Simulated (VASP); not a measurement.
# Al in VASP: single point with PBE

Aim: the single point of Al with PBE.

Program: VASP 6.6.1. These are calculated values, not measurements. Logs are shortened: lines on timing, memory, paths and dates and some standing lists are left out, and cuts for length are marked.

## Step 1: The cell of the first run

The cell holds a sublattice, 1 atom: a = 3.802 Å, b = 3.802 Å, c = 6.837 Å, α = 106.14°, β = 106.14°, γ = 90.00°.

## Step 2: Single point, PBE

INCAR reads:

```
PREC = Accurate ; ENCUT = 400
EDIFF = 1E-6 ; ISMEAR = 0
SIGMA = 0.1 ; LREAL = False
LASPH = True ; NELM = 120
ALGO = Normal ; ISIF = 2
LWAVE = False ; LCHARG = True
GGA = PE ; LELF = True
LVHAR = True ; NBANDS = 8
GGA_COMPAT = False
```

KPOINTS reads:

```
Automatic mesh
0
Gamma
  8 8 8
```

POSCAR reads:

```
Al
1.0
    0.0000000000     -3.8017220000      0.0000000000
    3.8017220000      0.0000000000      0.0000000000
   -1.9008610000      1.9008610000      6.2862670000
Al
1
Direct
    0.0043760000      0.0043760000      0.0087520000
```

Potentials or basis: VASP PAW PBE potentials, release 64 (Al).

Command:

```sh
cat potpaw_PBE.64/Al/POTCAR > POTCAR
mpirun -np 1 vasp_std > vasp.out
```

OUTCAR:

```text
PREC = Accurate
   ENCUT = 400
   EDIFF = 1E-6
   ISMEAR = 0
   LREAL = False
   LASPH = True
   NELM = 120
   ISIF = 2
   GGA = PE

 ion  position               nearest neighbor table
   1  0.004  0.004  0.009-

  LATTYP: Found a body centered tetragonal cell.
 ALAT       =     3.8017220000
 C/A-ratio  =     3.3070629573

  Lattice vectors:

 A1 = (  -1.9008610000,  -1.9008610000,  -6.2862670000)
 A2 = (   1.9008610000,   1.9008610000,  -6.2862670000)
 A3 = (   1.9008610000,  -1.9008610000,   6.2862670000)

Analysis of symmetry for initial positions (statically):
=====================================================================
 Subroutine PRICEL returns:
 Original cell was already a primitive cell.

 Routine SETGRP: Setting up the symmetry group for a
 body centered tetragonal supercell.

 Subroutine GETGRP returns: Found 16 space group operations
 (whereof  8 operations were pure point group operations)
 out of a pool of 16 trial point group operations.

The static configuration has the point symmetry C_4v.
 The point group associated with its full space group is D_4h.

Analysis of symmetry for dynamics (positions and initial velocities):
=====================================================================
 Subroutine PRICEL returns:
 Original cell was already a primitive cell.

 Routine SETGRP: Setting up the symmetry group for a
 body centered tetragonal supercell.

 Subroutine GETGRP returns: Found 16 space group operations
 (whereof  8 operations were pure point group operations)
 out of a pool of 16 trial point group operations.

The dynamic configuration has the point symmetry C_4v.
 The point group associated with its full space group is D_4h.

 Subroutine INISYM returns: Found 16 space group operations
 (whereof  8 operations are pure point group operations),
 and found     1 'primitive' translations

----------------------------------------------------------------------------------------

                                     Primitive cell

  volume of cell :      90.8560

  direct lattice vectors                    reciprocal lattice vectors
     0.000000000 -3.801722000  0.000000000     0.000000000 -0.263038697  0.079538461
     3.801722000  0.000000000  0.000000000     0.263038697  0.000000000  0.079538461
    -1.900861000  1.900861000  6.286267000     0.000000000  0.000000000  0.159076921

  length of vectors
     3.801722000  3.801722000  6.836936293     0.274801242  0.274801242  0.159076921

  position of ions in fractional coordinates (direct lattice)
     0.004376000  0.004376000  0.008752000

  ion indices of the primitive-cell ions
   primitive index   ion index
                 1           1

----------------------------------------------------------------------------------------

 KPOINTS: Automatic mesh

Automatic generation of k-mesh.
 Grid dimensions read from file:
 generate k-points for:    8    8    8

 Generating k-lattice:

  Cartesian coordinates                     Fractional coordinates (reciprocal lattice)
     0.000000000 -0.032879837  0.009942308     0.125000000  0.000000000  0.000000000
     0.032879837  0.000000000  0.009942308     0.000000000  0.125000000  0.000000000
     0.000000000  0.000000000  0.019884615     0.000000000  0.000000000  0.125000000

  Length of vectors
     0.034350155  0.034350155  0.019884615

  Shift w.r.t. Gamma in fractional coordinates (k-lattice)
     0.000000000  0.000000000  0.000000000

 Subroutine IBZKPT returns following result:
 ===========================================

 Found     59 irreducible k-points:

 Following reciprocal coordinates:
            Coordinates               Weight
  0.000000  0.000000  0.000000      1.000000
  0.125000  0.000000  0.000000      8.000000
  0.250000  0.000000  0.000000      8.000000
  0.375000  0.000000  0.000000      8.000000
  0.500000  0.000000  0.000000      4.000000
  0.125000  0.125000  0.000000      8.000000
[... 16 lines left out ...]
  0.125000  0.000000  0.125000      8.000000
  0.250000  0.000000  0.125000      8.000000
 [... further k-points ...]
   k-points           NKPTS =     59   k-points in BZ     NKDIM =     59   number of bands    NBANDS=      8
   number of dos      NEDOS =    301   number of ions     NIONS =      1
   total plane-waves  NPLWV =  37632
   dimension x,y,z NGX =    28 NGY =   28 NGZ =   48
   dimension x,y,z NGXF=    56 NGYF=   56 NGZF=   96
   ions per type =               1
   NGX,Y,Z   is equivalent  to a cutoff of  12.24, 12.24, 11.67 a.u.
   NGXF,Y,Z  is equivalent  to a cutoff of  24.49, 24.49, 23.34 a.u.
 SYSTEM =  unknown system
   PREC   = accura    normal or accurate (medium, high low for compatibility)
   ISTART =      0    job   : 0-new  1-cont  2-samecut
   ICHARG =      2    charge: 1-file 2-atom 10-const
   ISPIN  =      1    spin polarized calculation?
   LNONCOLLINEAR =      F non collinear calculations
   LSORBIT =      F    spin-orbit coupling
   LASPH  =      T    aspherical Exc in radial PAW
   ENCUT  =  400.0 eV  29.40 Ry    5.42 a.u.   6.20  6.20 11.15*2*pi/ulx,y,z
   NELM   =    120;   NELMIN=  2; NELMDL= -5     # of ELM steps
   EDIFF  = 0.1E-05   stopping-criterion for ELM
   LREAL  =      F    real-space projection
   EDIFFG = 0.1E-04   stopping-criterion for IOM
   NSW    =      0    number of steps for IOM
   IBRION =     -1    ionic relax: 0-MD 1-quasi-New 2-CG
   NFREE  =      0    steps in history (QN), initial steepest desc. (CG)
   ISIF   =      2    stress and relaxation
   ISYM   =      2    0-nonsym 1-usesym 2-fastsym
   POTIM  = 0.5000    time-step for ionic-motion
   TEBEG  =    0.0;   TEEND  =   0.0 temperature during run
   PSTRESS=    0.0 pullay stress
   NELECT =       3.0000    total number of electrons
   NUPDOWN=      -1.0000    fix difference up-down
   EMIN   =  10.00;   EMAX   =-10.00  energy-range for DOS
   EFERMI =   0.00;   METHOD = LEGACY
   ISMEAR =     0;   SIGMA  =   0.10  broadening in eV -4-tet -1-fermi 0-gaus
   EFERMI_NEDOS =   21; number of points for ismear=-14 and -15
   IALGO  =     38    algorithm
   IMIX   =      4    mixing-type and parameters
     AMIX     =   0.40;   BMIX     =  1.00
     AMIX_MAG =   1.60;   BMIX_MAG =  1.00
  volume/ion in A,a.u.               =      90.86       613.13
  Fermi-wavevector in a.u.,A,eV,Ry     =   0.525207  0.992498  3.753068  0.275843
  Thomas-Fermi vector in A             =   1.545323
   LORBIT       =      0    0 simple, 1 ext, 2 COOP (PROOUT), +10 PAW based schemes
   GGA     = PE    functional components
   LHFCALC =     F    Hartree Fock is set to
   AEXX    =    0.0000 exact exchange contribution
   IVDW    =     0    specifies the selected vdW correction
   LEPSILON=     F    determine dielectric tensor
   LRPA    =     F    only Hartree local field effects (RPA)
 non-spin polarized calculation
 Gauss-broadening in eV      SIGMA  =   0.10
  energy-cutoff  :      400.00
  volume of cell :       90.86
 maximum number of plane-waves:      1672
 NGX is ok and might be reduce to    28
   NGX = 13   NGY = 13   NGZ = 23

 number of electron       3.0000000 magnetization

 Free energy of the ion-electron system (eV)
  ---------------------------------------------------
  ext. energy  EPLUGINS =         0.00000000
  ---------------------------------------------------
  free energy    TOTEN  =        -1.52914133 eV

  energy without entropy =       -1.51933694  energy(sigma->0) =       -1.52423913

 E-fermi :  -1.1001     XC(G=0):  -4.5786

 val. band max:       -1.1701236990   @ k =   0.5000   0.3750   0.0000
 cond. band min:      -1.0586453288   @ k =   0.3750   0.2500   0.1250
 fundamental gap:      0.1114783702
 Fermi energy:        -1.1001431974

 k-point     1 :       0.0000    0.0000    0.0000
  band No.  band energies     occupation
      1      -6.4281      2.00000
      2      -0.9314      0.01701
      3       1.7201      0.00000
      4       2.8214      0.00000
      5       2.8214      0.00000
      6       5.0840      0.00000
      7       5.7274      0.00000
      8       8.2695      0.00000

 k-point     2 :       0.1250    0.0000    0.0000
  band No.  band energies     occupation
      1      -6.2936      2.00000
      2      -0.8407      0.00024
      3       1.5557      0.00000
      4       1.9830      0.00000
      5       2.9187      0.00000
      6       5.4938      0.00000
      7       6.6178      0.00000
      8       6.8920      0.00000

 k-point     3 :       0.2500    0.0000    0.0000
  band No.  band energies     occupation
      1      -5.9108      2.00000
      2      -0.5732      0.00000
      3      -0.1309      0.00000
      4       2.6019      0.00000
      5       3.1832      0.00000
      6       4.8730      0.00000
      7       5.9031      0.00000
      8       8.5478      0.00000

 k-point     4 :       0.3750    0.0000    0.0000
  band No.  band energies     occupation
      1      -5.3799      2.00000
      2      -1.5168      2.00000
      3      -0.1669      0.00000
      4       3.0834      0.00000
      5       3.5094      0.00000
      6       4.1267      0.00000
      7       6.3765      0.00000
      8       7.2297      0.00000

 k-point     5 :       0.5000    0.0000    0.0000
  band No.  band energies     occupation
      1      -5.0633      2.00000
      2      -2.1203      2.00000
      3       0.0772      0.00000
      4       2.7096      0.00000
      5       3.6730      0.00000
      6       5.2922      0.00000
      7       5.4105      0.00000
      8       6.9014      0.00000
[... 177 lines left out ...]
 k-point    22 :       0.0000    0.0000    0.1250
  band No.  band energies     occupation
      1      -6.4214      2.00000
      2      -1.0575      0.54619
      3       1.9903      0.00000
      4       2.8178      0.00000
      5       2.8178      0.00000
      6       5.0755      0.00000
      7       5.7087      0.00000
      8       8.0524      0.00000

 k-point    23 :       0.1250    0.0000    0.1250
  band No.  band energies     occupation
      1      -6.2814      2.00000
      2      -1.0495      0.47381
      3       1.5685      0.00000
      4       2.4499      0.00000
      5       2.9122      0.00000
      6       5.4726      0.00000
      7       6.7017      0.00000
      8       6.8557      0.00000

 k-point    24 :       0.2500    0.0000    0.1250
  band No.  band energies     occupation
      1      -5.8958      2.00000
      2      -0.7967      0.00002
      3      -0.1405      0.00000
      4       3.1749      0.00000
      5       3.1760      0.00000
      6       5.1659      0.00000
      7       5.8683      0.00000
      8       7.7074      0.00000

 [... further k-points ...]

------------------------ aborting loop because EDIFF is reached ----------------------------------------

  FORCE on cell =-STRESS in cart. coord.  units (eV):
  Direction    XX          YY          ZZ          XY          YZ          ZX
  --------------------------------------------------------------------------------------
  -------------------------------------------------------------------------------------
  Total       -1.8877874     -1.8877874     -0.1369452      0.0000000      0.0000000      0.0000000
  in kB      -33.2897189    -33.2897189     -2.4149256      0.0000000      0.0000000      0.0000000
  external PRESSURE =     -22.9981211 kB  Pullay stress =       0.0000000 kB

 VOLUME and BASIS-vectors are now :
 -----------------------------------------------------------------------------
  energy-cutoff  :      400.00
  volume of cell :       90.86
      direct lattice vectors                 reciprocal lattice vectors
     0.000000000 -3.801722000  0.000000000     0.000000000 -0.263038697  0.079538461
     3.801722000  0.000000000  0.000000000     0.263038697  0.000000000  0.079538461
    -1.900861000  1.900861000  6.286267000     0.000000000  0.000000000  0.159076921

 POSITION                                       TOTAL-FORCE (eV/Angst)
 -----------------------------------------------------------------------------------
      0.00000      0.00000      0.05502         0.000000      0.000000      0.000000
 -----------------------------------------------------------------------------------
    total drift:                                0.000001     -0.000001     -0.000001

  FREE ENERGIE OF THE ION-ELECTRON SYSTEM (eV)
  ---------------------------------------------------
  free  energy   TOTEN  =        -1.5291413286 eV

  energy  without entropy=       -1.5193369365  energy(sigma->0) =       -1.52423913
```

It took 51 s on 1 thread of Intel Xeon 8259CL, shared host; peak memory 0.18 GiB.

What came out:

| Item | Value |
| --- | --- |
| Free energy | -1.5291 eV |
| Pressure | -2.3 GPa |
| Band gap on the k mesh | zero (an odd number of electrons rules out a gap without spin polarisation) |

The gap in the log of VASP goes by the Fermi energy; the results here count the filled bands.